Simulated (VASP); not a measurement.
# BP2 in VASP: single point with PBE

Aim: the single point of BP2 with PBE.

All numbers are computed with VASP 6.6.1; they aren't measurements. Logs are shortened: lines on timing, memory, paths and dates and some standing lists are left out, and cuts for length are marked.

## 1. The cell of the first run

The cell holds a sheet with vacuum, 3 atoms: a = 2.976 Å, b = 2.976 Å, c = 29.054 Å, α = 90.00°, β = 90.00°, γ = 120.00°.

## 2. Single point, PBE

INCAR

```
SYSTEM = BP2
ALGO     = Normal         ! electronic algorithm
DIPOL    = 0.5 0.5 0.276
EDIFF    = 1E-6           ! SCF threshold, eV
ENCUT    = 420            ! plane-wave cutoff, eV
GGA      = PE             ! functional
GGA_COMPAT= .FALSE.      
IDIPOL   = 3            
ISIF     = 2              ! what is computed and relaxed
ISMEAR   = 0              ! smearing method
LASPH    = .TRUE.         ! aspherical terms in the spheres
LCHARG   = .FALSE.        ! write CHGCAR
LDIPOL   = .TRUE.       
LREAL    = .FALSE.        ! projectors in reciprocal space
LWAVE    = .FALSE.        ! write WAVECAR
NBANDS   = 14             ! bands
NELM     = 120            ! most SCF steps
NELMDL   = -8           
PREC     = Accurate       ! precision mode
SIGMA    = 0.1            ! smearing width, eV
```

KPOINTS

```
k-points
0
G
  18 18 1
  0 0 0
```

POSCAR

```
BP2
1.0
    2.9756437359     -0.0000000029      0.0000000000
   -1.4878218654      2.5769830694      0.0000000000
    0.0000000000      0.0000000000     29.0535305079
B P
1 2
Direct
    0.0000000000      0.0000000000      0.2757240856
    0.6666666667      0.3333333333      0.3162847111
    0.3333333333      0.6666666667      0.2351634602
```

Potentials or basis: VASP PAW PBE potentials, release 64 (B, P).

The run is started by

```console
$ cat potpaw_PBE.64/B/POTCAR potpaw_PBE.64/P/POTCAR > POTCAR
$ mpirun -np 1 vasp_std > vasp.out
```

OUTCAR:

```text
SYSTEM = BP2
   EDIFF = 1E-6
   ENCUT = 420
   GGA = PE
   ISIF = 2
   ISMEAR = 0
   LASPH = .TRUE.
   LREAL = .FALSE.
   NELM = 120
   NELMDL = -8
   PREC = Accurate

 ion  position               nearest neighbor table
   1  0.000  0.000  0.276-   3 2.08   3 2.08   3 2.08   2 2.08   2 2.08   2 2.08
   2  0.667  0.333  0.316-   1 2.08   1 2.08   1 2.08   3 2.92   3 2.92   3 2.92
   3  0.333  0.667  0.235-   1 2.08   1 2.08   1 2.08   2 2.92   2 2.92   2 2.92

  LATTYP: Found a hexagonal cell.
 ALAT       =     2.9756437359
 C/A-ratio  =     9.7637799033

  Lattice vectors:

 A1 = (   2.9756437359,  -0.0000000029,   0.0000000000)
 A2 = (  -1.4878218654,   2.5769830694,   0.0000000000)
 A3 = (   0.0000000000,   0.0000000000,  29.0535305079)

Analysis of symmetry for initial positions (statically):
=====================================================================
 Subroutine PRICEL returns:
 Original cell was already a primitive cell.

 Routine SETGRP: Setting up the symmetry group for a
 hexagonal supercell.

 Subroutine GETGRP returns: Found 12 space group operations
 (whereof  6 operations were pure point group operations)
 out of a pool of 24 trial point group operations.

The static configuration has the point symmetry C_3v.
 The point group associated with its full space group is D_3d.

Analysis of symmetry for dynamics (positions and initial velocities):
=====================================================================
 Subroutine PRICEL returns:
 Original cell was already a primitive cell.

 Routine SETGRP: Setting up the symmetry group for a
 hexagonal supercell.

 Subroutine GETGRP returns: Found 12 space group operations
 (whereof  6 operations were pure point group operations)
 out of a pool of 24 trial point group operations.

The dynamic configuration has the point symmetry C_3v.
 The point group associated with its full space group is D_3d.

 Subroutine INISYM returns: Found 12 space group operations
 (whereof  6 operations are pure point group operations),
 and found     1 'primitive' translations

----------------------------------------------------------------------------------------

                                     Primitive cell

  volume of cell :     222.7878

  direct lattice vectors                    reciprocal lattice vectors
     2.975643736 -0.000000003  0.000000000     0.336061736  0.194025333  0.000000000
    -1.487821865  2.576983069  0.000000000     0.000000000  0.388050668  0.000000000
     0.000000000  0.000000000 29.053530508     0.000000000  0.000000000  0.034419225

  length of vectors
     2.975643736  2.975643736 29.053530508     0.388050668  0.388050668  0.034419225

  position of ions in fractional coordinates (direct lattice)
     0.000000000  0.000000000  0.275724086
     0.666666667  0.333333333  0.316284711
     0.333333333  0.666666667  0.235163460

  ion indices of the primitive-cell ions
   primitive index   ion index
                 1           1
                 2           2
                 3           3

----------------------------------------------------------------------------------------

 KPOINTS: k-points

Automatic generation of k-mesh.
 Grid dimensions read from file:
 generate k-points for:   18   18    1

 Generating k-lattice:

  Cartesian coordinates                     Fractional coordinates (reciprocal lattice)
     0.018670096  0.010779185  0.000000000     0.055555556  0.000000000  0.000000000
     0.000000000  0.021558370  0.000000000     0.000000000  0.055555556  0.000000000
     0.000000000  0.000000000  0.034419225     0.000000000  0.000000000  1.000000000

  Length of vectors
     0.021558370  0.021558370  0.034419225

  Shift w.r.t. Gamma in fractional coordinates (k-lattice)
     0.000000000  0.000000000  0.000000000

 Subroutine IBZKPT returns following result:
 ===========================================

 Found     37 irreducible k-points:

 Following reciprocal coordinates:
            Coordinates               Weight
  0.000000  0.000000  0.000000      1.000000
  0.055556  0.000000  0.000000      6.000000
  0.111111  0.000000  0.000000      6.000000
  0.166667  0.000000  0.000000      6.000000
  0.222222 -0.000000  0.000000      6.000000
  0.277778  0.000000  0.000000      6.000000
[... 16 lines left out ...]
  0.333333  0.111111  0.000000     12.000000
  0.388889  0.111111  0.000000     12.000000
 [... further k-points ...]
   k-points           NKPTS =     37   k-points in BZ     NKDIM =     37   number of bands    NBANDS=     14
   number of dos      NEDOS =    301   number of ions     NIONS =      3
   total plane-waves  NPLWV =  78400
   dimension x,y,z NGX =    20 NGY =   20 NGZ =  196
   dimension x,y,z NGXF=    40 NGYF=   40 NGZF=  392
   ions per type =               1   2
   NGX,Y,Z   is equivalent  to a cutoff of  11.17, 11.17, 11.22 a.u.
   NGXF,Y,Z  is equivalent  to a cutoff of  22.35, 22.35, 22.43 a.u.
 SYSTEM =  BP2
   PREC   = accura    normal or accurate (medium, high low for compatibility)
   ISTART =      0    job   : 0-new  1-cont  2-samecut
   ICHARG =      2    charge: 1-file 2-atom 10-const
   ISPIN  =      1    spin polarized calculation?
   LNONCOLLINEAR =      F non collinear calculations
   LSORBIT =      F    spin-orbit coupling
   LASPH  =      T    aspherical Exc in radial PAW
   ENCUT  =  420.0 eV  30.87 Ry    5.56 a.u.   4.97  4.97 48.55*2*pi/ulx,y,z
   NELM   =    120;   NELMIN=  2; NELMDL= -8     # of ELM steps
   EDIFF  = 0.1E-05   stopping-criterion for ELM
   LREAL  =      F    real-space projection
   EDIFFG = 0.1E-04   stopping-criterion for IOM
   NSW    =      0    number of steps for IOM
   IBRION =     -1    ionic relax: 0-MD 1-quasi-New 2-CG
   NFREE  =      0    steps in history (QN), initial steepest desc. (CG)
   ISIF   =      2    stress and relaxation
   ISYM   =      2    0-nonsym 1-usesym 2-fastsym
   POTIM  = 0.5000    time-step for ionic-motion
   TEBEG  =    0.0;   TEEND  =   0.0 temperature during run
   PSTRESS=    0.0 pullay stress
   NELECT =      13.0000    total number of electrons
   NUPDOWN=      -1.0000    fix difference up-down
   EMIN   =  10.00;   EMAX   =-10.00  energy-range for DOS
   EFERMI =   0.00;   METHOD = LEGACY
   ISMEAR =     0;   SIGMA  =   0.10  broadening in eV -4-tet -1-fermi 0-gaus
   EFERMI_NEDOS =   21; number of points for ismear=-14 and -15
   IALGO  =     38    algorithm
   IMIX   =      4    mixing-type and parameters
     AMIX     =   0.40;   BMIX     =  1.00
     AMIX_MAG =   1.60;   BMIX_MAG =  1.00
  volume/ion in A,a.u.               =      74.26       501.15
  Fermi-wavevector in a.u.,A,eV,Ry     =   0.634978  1.199935  5.485832  0.403197
  Thomas-Fermi vector in A             =   1.699156
   LORBIT       =      0    0 simple, 1 ext, 2 COOP (PROOUT), +10 PAW based schemes
   GGA     = PE    functional components
   LHFCALC =     F    Hartree Fock is set to
   AEXX    =    0.0000 exact exchange contribution
   IVDW    =     0    specifies the selected vdW correction
   LEPSILON=     F    determine dielectric tensor
   LRPA    =     F    only Hartree local field effects (RPA)
 non-spin polarized calculation
 Gauss-broadening in eV      SIGMA  =   0.10
  energy-cutoff  :      420.00
  volume of cell :      222.79
 maximum number of plane-waves:      4437
 NGX is ok and might be reduce to    20
   NGX =  9   NGY =  9   NGZ = 97

 dipolmoment           0.000000      0.000000     -0.000001 electrons x Angstroem

 number of electron      13.0000000 magnetization

 dipolmoment           0.000000      0.000000      0.000000 electrons x Angstroem

 Free energy of the ion-electron system (eV)
  ---------------------------------------------------
  ext. energy  EPLUGINS =         0.00000000
  ---------------------------------------------------
  free energy    TOTEN  =       -15.47267945 eV

  energy without entropy =      -15.45830162  energy(sigma->0) =      -15.46549053

 E-fermi :  -2.6793     XC(G=0):  -2.4183

 val. band max:       -2.6887153088   @ k =   0.2778   0.1111   0.0000
 cond. band min:      -2.6700020660   @ k =   0.2222   0.0556   0.0000
 fundamental gap:      0.0187132428
 Fermi energy:        -2.6793453278

 k-point     1 :       0.0000    0.0000    0.0000
  band No.  band energies     occupation
      1     -18.8484      2.00000
      2     -14.9644      2.00000
      3      -8.4297      2.00000
      4      -4.0344      2.00000
      5      -2.4926      0.00826
      6      -2.4926      0.00826
      7      -0.2595      0.00000
      8      -0.2595      0.00000
      9       1.5019      0.00000
     10       1.9612      0.00000
     11       2.3365      0.00000
     12       2.7428      0.00000
     13       3.0889      0.00000
     14       3.4731      0.00000

 k-point     2 :       0.0556    0.0000    0.0000
  band No.  band energies     occupation
      1     -18.7877      2.00000
      2     -14.9038      2.00000
      3      -8.3755      2.00000
      4      -3.9929      2.00000
      5      -2.9817      1.99998
      6      -2.7492      1.67675
      7      -0.4960      0.00000
      8      -0.0745      0.00000
      9       1.5697      0.00000
     10       2.0215      0.00000
     11       2.4063      0.00000
     12       2.8077      0.00000
     13       3.1544      0.00000
     14       3.1973      0.00000

 k-point     3 :       0.1111    0.0000    0.0000
  band No.  band energies     occupation
      1     -18.6057      2.00000
      2     -14.7228      2.00000
      3      -8.2140      2.00000
      4      -4.1618      2.00000
      5      -3.8513      2.00000
      6      -3.2993      2.00000
      7      -1.1427      0.00000
      8       0.1957      0.00000
      9       1.7674      0.00000
     10       2.1838      0.00000
     11       2.5093      0.00000
     12       2.6183      0.00000
     13       3.0096      0.00000
     14       3.3684      0.00000
[... 324 lines left out ...]
 k-point    23 :       0.3333    0.1111    0.0000
  band No.  band energies     occupation
      1     -15.7651      2.00000
      2     -12.5334      2.00000
      3     -10.3919      2.00000
      4      -7.8074      2.00000
      5      -6.5500      2.00000
      6      -5.4512      2.00000
      7      -2.7547      1.71334
      8      -1.6166      0.00000
      9       0.3111      0.00000
     10       2.2405      0.00000
     11       3.2060      0.00000
     12       4.5649      0.00000
     13       5.0480      0.00000
     14       5.7119      0.00000

 k-point    24 :       0.3889    0.1111    0.0000
  band No.  band energies     occupation
      1     -14.9415      2.00000
      2     -12.9535      2.00000
      3     -10.3075      2.00000
      4      -8.5978      2.00000
      5      -6.8605      2.00000
      6      -5.1375      2.00000
      7      -2.7427      1.62952
      8      -1.9930      0.00000
      9       0.1996      0.00000
     10       2.1691      0.00000
     11       2.9014      0.00000
     12       4.4038      0.00000
     13       5.7227      0.00000
     14       6.1005      0.00000

 [... further k-points ...]

------------------------ aborting loop because EDIFF is reached ----------------------------------------

 vacuum level on the upper side and lower side of the slab       (xc-potential included)        -0.010        -0.010

  FORCE on cell =-STRESS in cart. coord.  units (eV):
  Direction    XX          YY          ZZ          XY          YZ          ZX
  --------------------------------------------------------------------------------------
  -------------------------------------------------------------------------------------
  Total       -0.0534323     -0.0534323     -0.0710874     -0.0000000      0.0000000     -0.0000000
  in kB       -0.3842582     -0.3842582     -0.5112250     -0.0000000      0.0000000     -0.0000000
  external PRESSURE =      -0.4265805 kB  Pullay stress =       0.0000000 kB

 VOLUME and BASIS-vectors are now :
 -----------------------------------------------------------------------------
  energy-cutoff  :      420.00
  volume of cell :      222.79
      direct lattice vectors                 reciprocal lattice vectors
     2.975643736 -0.000000003  0.000000000     0.336061736  0.194025333  0.000000000
    -1.487821865  2.576983069  0.000000000     0.000000000  0.388050668  0.000000000
     0.000000000  0.000000000 29.053530508     0.000000000  0.000000000  0.034419225

 POSITION                                       TOTAL-FORCE (eV/Angst)
 -----------------------------------------------------------------------------------
      0.00000      0.00000      8.01076         0.000000      0.000000      0.000000
      1.48782      0.85899      9.18919        -0.000000      0.000000     -0.028170
      0.00000      1.71799      6.83233         0.000000      0.000000      0.028170
 -----------------------------------------------------------------------------------
    total drift:                               -0.000000      0.000000     -0.000005

  FREE ENERGIE OF THE ION-ELECTRON SYSTEM (eV)
  ---------------------------------------------------
  free  energy   TOTEN  =       -15.4726794478 eV

  energy  without entropy=      -15.4583016207  energy(sigma->0) =      -15.46549053

 vacuum level on the upper side and lower side of the slab         2.274         2.274
```

Run time: 2.5 min. Hardware: 1 thread of Intel Xeon 8481C, shared host; peak memory 0.3 GiB.

What came out:

```
Free energy            : -15.4727 eV
Largest force          : 0.028 eV/Å
Band gap on the k mesh : zero (an odd number of electrons rules out a gap without spin polarisation)
```

Forces in eV/Å, atoms in the order of the input:
```
B    0.000  0.000  0.000
P    0.000  0.000 -0.028
P    0.000  0.000  0.028
```

Levels at points of the mesh, in eV from the Fermi level:
```csv
k point,band 3,band 4,band 5,band 6,band 7,band 8,band 9,band 10
"(0.00, 0.00, 0.00)",-5.75,-1.36,0.19,0.19,2.42,2.42,4.18,4.64
"(0.50, 0.00, 0.00)",-7.13,-6.73,-3.16,-2.24,-0.10,1.59,1.81,4.00
```

Caveat: an odd number of electrons without spin polarisation forces a metal; a magnetic or distorted state may lie lower.
